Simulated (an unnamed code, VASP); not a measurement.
# Two plane-wave programs on SrTlH

```
CELL_PARAMETERS angstrom
4.15854 0.00000 0.00000
0.00000 4.15854 0.00000
0.00000 0.00000 8.03927
ATOMIC_POSITIONS crystal
Sr 0.00000 0.50000 0.20000
Sr 0.50000 0.00000 0.80000
H 0.00000 0.00000 0.00000
H 0.50000 0.50000 0.00000
Tl 0.00000 0.50000 0.70000
Tl 0.50000 0.00000 0.30000
```

Alike in both runs: task single point; functional PBE; k mesh 6 × 6 × 3; no spin polarisation.

```csv
,VASP,unnamed code
version,VASP 6.6.1,unnamed code
potentials or method,"VASP PAW PBE potentials, release 64 (Sr_sv, H, Tl_d)",PAW plane waves
plane-wave cutoff (eV),520,420
occupations,"methfessel-paxton of order 1, width 0.011 eV","cold, width 0.011 eV"
valence electrons in the cell,48,48
```

```tsv
	VASP	unnamed code	unnamed code less VASP
pressure (GPa)	6.3	6.2	-0.06
traceless stress, the component that is largest in VASP (GPa)	-8.13	-8.10	+0.031
rms of the force components (eV/Å)	0.780	0.778	-0.0017
```

Atom by atom the forces differ by 0.004 eV/Å (rms over components).

Spin-orbit coupling is off throughout.
